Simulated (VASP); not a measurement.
Set up this calculation in VASP 6.6.1, as the native input.

| Quantity | Value |
| --- | --- |
| Task | single point |
| Functional | PBE |
| Potentials or basis | VASP PAW PBE potentials, release 64 (La, Hf_pv, O) |
| Cutoff | 520 eV |
| k mesh | 4 × 4 × 4 |
| Occupations | gaussian, width 0.1 eV |
| Spin | no spin polarisation |
| Dipole correction | no |
| Further INCAR settings | ALGO = Normal; EDIFF = 1e-06; NBANDS = 39 |

The structure of La4HfO lies in POSCAR:

```
La4HfO
1.0
    4.9400825467      0.0000000000      0.0000000000
    0.0000000000      4.9400825467      0.0000000000
    0.0000000000      0.0000000000      7.0638094281
La Hf O
4 1 1
Direct
    0.5000000000      0.0000000000      0.7224957829
    0.0000000000      0.5000000000      0.2775042171
    0.5000000000      0.0000000000      0.2775042171
    0.0000000000      0.5000000000      0.7224957829
    0.0000000000      0.0000000000      0.0000000000
    0.5000000000      0.5000000000      0.5000000000
```

The cell was generated, and may not be a known phase.

These files were run (other wordings do the same):

INCAR

```
  PREC = Accurate
  ENCUT = 520
  EDIFF = 1E-6
  ISMEAR = 0
  SIGMA = 0.1
  LREAL = F
  LASPH = T
  NELM = 100
  ALGO = Normal
  ISIF = 2
  LWAVE = F
  LCHARG = F
  GGA = PE
  NBANDS = 39
```

KPOINTS

```
Automatic mesh
0
Gamma
  4 4 4
```

Potentials or basis: VASP PAW PBE potentials, release 64 (La, Hf_pv, O).

Command:

```console
$ cat potpaw_PBE.64/La/POTCAR potpaw_PBE.64/Hf_pv/POTCAR potpaw_PBE.64/O/POTCAR > POTCAR
$ mpirun -np 1 vasp_std > vasp.out
```

Results of the run:

| Item | Value |
| --- | --- |
| Pressure | 0.0 GPa |
| Largest force | 0.007 eV/Å |
| Band gap on the k mesh | zero (bands 30 and 31 overlap by 0.30 eV) |

Caveat: spin-orbit coupling is left out, which moves the levels of the heavy elements.

Wall time 2 min on 1 thread of AMD EPYC 9R45 96-Core Processor (Zen 5) (shared host), peak memory 0.33 GiB.
